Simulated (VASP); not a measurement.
# SrTiO3 (Pm-3m) in VASP: single point with PBE+U

Aim: the single point of SrTiO3 with PBE+U.

All numbers are computed with VASP 6.6.1; they aren't measurements. Logs are shortened: lines on timing, memory, paths and dates and some standing lists are left out, and cuts for length are marked.

### 1 The cell of the first run

The structure is cubic, space group Pm-3m (No. 221). Conventional cell: a = 3.905 Å, b = 3.905 Å, c = 3.905 Å, α = 90.00°, β = 90.00°, γ = 90.00°. Within 3.6 Å of Sr (site symmetry m-3m) lie 12 O at 2.76 Å and 8 Ti at 3.38 Å. Ti (site symmetry m-3m) has 6 O at 1.95 Å within 2.6 Å. Within 2.6 Å of O (site symmetry 4/mmm) lie 2 Ti at 1.95 Å.

### 2 Single point, PBE+U

INCAR reads:

```
  ALGO = Normal
  EDIFF = 1E-6
  ENCUT = 1340
  GGA = PE
  GGA_COMPAT = F
  ISIF = 2
  ISMEAR = 0
  LASPH = T
  LCHARG = T
  LDAU = T
  LDAUJ = 0 0 0
  LDAUL = -1 2 -1
  LDAUPRINT = 1
  LDAUTYPE = 2
  LDAUU = 0 4 0
  LELF = T
  LMAXMIX = 4
  LREAL = F
  LVHAR = T
  LWAVE = F
  NBANDS = 28
  NELM = 200
  PREC = Accurate
  SIGMA = 0.1
```

KPOINTS reads:

```
k-points
0
Gamma
  6 6 6
```

POSCAR reads:

```
SrTiO3
1.0
    3.9052800000      0.0000000000      0.0000000000
    0.0000000000      3.9052800000      0.0000000000
    0.0000000000      0.0000000000      3.9052800000
Sr Ti O
1 1 3
Direct
    0.5000000000      0.5000000000      0.5000000000
    0.0000000000      0.0000000000      0.0000000000
    0.5000000000      0.0000000000      0.0000000000
    0.0000000000      0.5000000000      0.0000000000
    0.0000000000      0.0000000000      0.5000000000
```

Potentials or basis: VASP PAW PBE potentials, release 64 (Sr_sv, Ti_sv, O_h).

On the command line:

```console
> cat potpaw_PBE.64/Sr_sv/POTCAR potpaw_PBE.64/Ti_sv/POTCAR potpaw_PBE.64/O_h/POTCAR > POTCAR
> mpirun -np 1 vasp_std > vasp.out
```

OUTCAR:

```text
EDIFF = 1E-6
   ENCUT = 1340
   GGA = PE
   ISIF = 2
   ISMEAR = 0
   LASPH = T
   LREAL = F
   NELM = 200
   PREC = Accurate

 ion  position               nearest neighbor table
   1  0.500  0.500  0.500-   3 2.76   4 2.76   5 2.76   3 2.76   4 2.76   3 2.76   5 2.76   3 2.76
                             4 2.76   5 2.76   4 2.76   5 2.76   2 3.38   2 3.38   2 3.38   2 3.38
   2  0.000  0.000  0.000-   3 1.95   4 1.95   5 1.95   5 1.95   4 1.95   3 1.95   1 3.38   1 3.38
                             1 3.38   1 3.38   1 3.38   1 3.38   1 3.38   1 3.38
   3  0.500  0.000  0.000-   2 1.95   2 1.95   1 2.76   1 2.76   1 2.76   1 2.76
   4  0.000  0.500  0.000-   2 1.95   2 1.95   1 2.76   1 2.76   1 2.76   1 2.76
   5  0.000  0.000  0.500-   2 1.95   2 1.95   1 2.76   1 2.76   1 2.76   1 2.76

  LATTYP: Found a simple cubic cell.
 ALAT       =     3.9052800000

  Lattice vectors:

 A1 = (   3.9052800000,   0.0000000000,   0.0000000000)
 A2 = (   0.0000000000,   3.9052800000,   0.0000000000)
 A3 = (   0.0000000000,   0.0000000000,   3.9052800000)

Analysis of symmetry for initial positions (statically):
=====================================================================
 Subroutine PRICEL returns:
 Original cell was already a primitive cell.

 Routine SETGRP: Setting up the symmetry group for a
 simple cubic supercell.

 Subroutine GETGRP returns: Found 48 space group operations
 (whereof 48 operations were pure point group operations)
 out of a pool of 48 trial point group operations.

The static configuration has the point symmetry O_h .

Analysis of symmetry for dynamics (positions and initial velocities):
=====================================================================
 Subroutine PRICEL returns:
 Original cell was already a primitive cell.

 Routine SETGRP: Setting up the symmetry group for a
 simple cubic supercell.

 Subroutine GETGRP returns: Found 48 space group operations
 (whereof 48 operations were pure point group operations)
 out of a pool of 48 trial point group operations.
[... 154 lines left out ...]
  0.0000  0.0000 -0.0000  0.1037  0.0000
 -0.0000 -0.0000 -0.0000  0.0000  0.2551

spin component  2

  0.1037  0.0000  0.0000  0.0000 -0.0000
  0.0000  0.1037 -0.0000  0.0000 -0.0000
  0.0000 -0.0000  0.2551 -0.0000 -0.0000
  0.0000  0.0000 -0.0000  0.1037  0.0000
 -0.0000 -0.0000 -0.0000  0.0000  0.2551

 occupancies and eigenvectors

  o =  0.1037  v =  0.0000 -0.9325 -0.0000 -0.3612 -0.0000  0.0000  0.0000  0.0000  0.0000  0.0000      0.0000  0.0000  0.0000  0.0000  0.0000  0.0000  0.0000  0.0000  0.0000  0.0000
  o =  0.1037  v =  0.0000  0.0000  0.0000  0.0000  0.0000  0.0000 -0.9325 -0.0000 -0.3612 -0.0000      0.0000  0.0000  0.0000  0.0000  0.0000  0.0000  0.0000  0.0000  0.0000  0.0000
  o =  0.1037  v =  0.0000  0.3612 -0.0000 -0.9325 -0.0000  0.0000  0.0000  0.0000  0.0000  0.0000      0.0000  0.0000  0.0000  0.0000  0.0000  0.0000  0.0000  0.0000  0.0000  0.0000
  o =  0.1037  v =  0.0000  0.0000  0.0000  0.0000  0.0000  0.0000  0.3612 -0.0000 -0.9325 -0.0000      0.0000  0.0000  0.0000  0.0000  0.0000  0.0000  0.0000  0.0000  0.0000  0.0000
  o =  0.1037  v =  0.0000  0.0000  0.0000  0.0000  0.0000  1.0000  0.0000  0.0000  0.0000  0.0000      0.0000  0.0000  0.0000  0.0000  0.0000  0.0000  0.0000  0.0000  0.0000  0.0000
  o =  0.1037  v =  1.0000  0.0000  0.0000  0.0000  0.0000  0.0000  0.0000  0.0000  0.0000  0.0000      0.0000  0.0000  0.0000  0.0000  0.0000  0.0000  0.0000  0.0000  0.0000  0.0000
  o =  0.2551  v =  0.0000  0.0000  0.0000  0.0000  0.0000  0.0000 -0.0000  0.0032  0.0000 -1.0000      0.0000  0.0000  0.0000  0.0000  0.0000  0.0000  0.0000  0.0000  0.0000  0.0000
  o =  0.2551  v =  0.0000 -0.0000  0.0032  0.0000 -1.0000  0.0000  0.0000  0.0000  0.0000  0.0000      0.0000  0.0000  0.0000  0.0000  0.0000  0.0000  0.0000  0.0000  0.0000  0.0000
  o =  0.2551  v =  0.0000  0.0000 -1.0000  0.0000 -0.0032  0.0000  0.0000  0.0000  0.0000  0.0000      0.0000  0.0000  0.0000  0.0000  0.0000  0.0000  0.0000  0.0000  0.0000  0.0000
  o =  0.2551  v =  0.0000  0.0000  0.0000  0.0000  0.0000  0.0000  0.0000 -1.0000  0.0000 -0.0032      0.0000  0.0000  0.0000  0.0000  0.0000  0.0000  0.0000  0.0000  0.0000  0.0000

 number of electron      40.0000004 magnetization

 Free energy of the ion-electron system (eV)
  ---------------------------------------------------
  ext. energy  EPLUGINS =         0.00000000
  ---------------------------------------------------
  free energy    TOTEN  =       -37.36149122 eV

  energy without entropy =      -37.36149122  energy(sigma->0) =      -37.36149122

 E-fermi :   5.3096     XC(G=0): -11.2812

 val. band max:        4.6803746878   @ k =   0.5000   0.5000   0.5000
 cond. band min:       7.0663172998   @ k =   0.0000   0.0000   0.0000
 fundamental gap:      2.3859426120
 Fermi energy:         5.3096075016

 k-point     1 :       0.0000    0.0000    0.0000
  band No.  band energies     occupation
      1     -52.8103      2.00000
      2     -29.0070      2.00000
      3     -29.0070      2.00000
      4     -29.0070      2.00000
      5     -28.1033      2.00000
      6     -12.8079      2.00000
[... 609 lines left out ...]
     27      13.0236      0.00000
     28      13.0236      0.00000

------------------------ aborting loop because EDIFF is reached ----------------------------------------

  FORCE on cell =-STRESS in cart. coord.  units (eV):
  Direction    XX          YY          ZZ          XY          YZ          ZX
  --------------------------------------------------------------------------------------
  -------------------------------------------------------------------------------------
  Total        3.1954527      3.1954527      3.1954527      0.0000000     -0.0000000      0.0000000
  in kB       85.9580289     85.9580289     85.9580289      0.0000000     -0.0000000      0.0000000
  external PRESSURE =      85.9580289 kB  Pullay stress =       0.0000000 kB

 VOLUME and BASIS-vectors are now :
 -----------------------------------------------------------------------------
  energy-cutoff  :     1340.00
  volume of cell :       59.56
      direct lattice vectors                 reciprocal lattice vectors
     3.905280000  0.000000000  0.000000000     0.256063586  0.000000000  0.000000000
     0.000000000  3.905280000  0.000000000     0.000000000  0.256063586  0.000000000
     0.000000000  0.000000000  3.905280000     0.000000000  0.000000000  0.256063586

 POSITION                                       TOTAL-FORCE (eV/Angst)
 -----------------------------------------------------------------------------------
      1.95264      1.95264      1.95264         0.000000      0.000000      0.000000
      0.00000      0.00000      0.00000         0.000000      0.000000      0.000000
      1.95264      0.00000      0.00000         0.000000      0.000000      0.000000
      0.00000      1.95264      0.00000         0.000000      0.000000      0.000000
      0.00000      0.00000      1.95264         0.000000      0.000000      0.000000
 -----------------------------------------------------------------------------------
    total drift:                                0.000000     -0.000000      0.000000

  FREE ENERGIE OF THE ION-ELECTRON SYSTEM (eV)
  ---------------------------------------------------
  free  energy   TOTEN  =       -37.3614912191 eV

  energy  without entropy=      -37.3614912191  energy(sigma->0) =      -37.36149122
```

OSZICAR:

```text
N       E                     dE             d eps       ncg     rms          rms(c)
DAV:   1     0.659530777729E+03    0.65953E+03   -0.35920E+04  1120   0.315E+03
DAV:   2     0.738424216431E+02   -0.58569E+03   -0.56262E+03  1172   0.646E+02
DAV:   3    -0.410897848784E+02   -0.11493E+03   -0.10967E+03  1560   0.213E+02
DAV:   4    -0.483047884782E+02   -0.72150E+01   -0.71857E+01  1580   0.514E+01
DAV:   5    -0.485323237125E+02   -0.22754E+00   -0.22723E+00  1740   0.863E+00    0.272E+01
DAV:   6    -0.370092756449E+02    0.11523E+02   -0.52603E+01  1688   0.657E+01    0.146E+01
DAV:   7    -0.373675110448E+02   -0.35824E+00   -0.65780E+00  1468   0.147E+01    0.106E+01
DAV:   8    -0.374566082075E+02   -0.89097E-01   -0.18323E+00  1400   0.124E+01    0.401E+00
DAV:   9    -0.373724057834E+02    0.84202E-01   -0.28456E-01  1408   0.527E+00    0.136E+00
DAV:  10    -0.373680809742E+02    0.43248E-02   -0.18180E-01  1452   0.268E+00    0.807E-01
DAV:  11    -0.373617238849E+02    0.63571E-02   -0.32614E-02  1664   0.145E+00    0.239E-01
DAV:  12    -0.373614187306E+02    0.30515E-03   -0.34578E-03  1380   0.515E-01    0.768E-02
DAV:  13    -0.373615281484E+02   -0.10942E-03   -0.26108E-04  1384   0.117E-01    0.860E-02
DAV:  14    -0.373614908273E+02    0.37321E-04   -0.23320E-04  1520   0.125E-01    0.189E-02
DAV:  15    -0.373614925221E+02   -0.16948E-05   -0.17547E-05  1544   0.285E-02    0.122E-02
DAV:  16    -0.373614911720E+02    0.13501E-05   -0.63893E-06  1444   0.226E-02    0.245E-03
DAV:  17    -0.373614912191E+02   -0.47170E-07   -0.88612E-07   740   0.642E-03
   1 F= -.37361491E+02 E0= -.37361491E+02  d E =-.546902E-20
```

stdout:

```text
POSCAR found type information on POSCAR SrTiO
 POSCAR found :  3 types and       5 ions
 scaLAPACK will be used
 LDA part: xc-table for (Slater+PW92), standard interpolation
 POSCAR, INCAR and KPOINTS ok, starting setup
 FFT: planning ... GRIDC
 FFT: planning ... GRID_SOFT
 FFT: planning ... GRID
 WAVECAR not read
 entering main loop
```

Wall time 2 min (1 thread of Intel Xeon Platinum 8259CL at 2.50GHz (Skylake/Cascade Lake), shared host); peak memory 0.41 GiB.

Results:

| Property | Result |
| --- | --- |
| Free energy | -37.3615 eV |
| Pressure | 8.6 GPa |
| Band gap on the k mesh | 2.39 eV (least direct gap 2.80 eV) |

Eigenvalues of the final occupation matrices:
```
    site  spin  trace               eigenvalues
site 2 d     1   0.82  0.10 0.10 0.10 0.26 0.26
site 2 d     2   0.82  0.10 0.10 0.10 0.26 0.26
```

Caveat: the cell stands under pressure. A k mesh can miss the band edges.
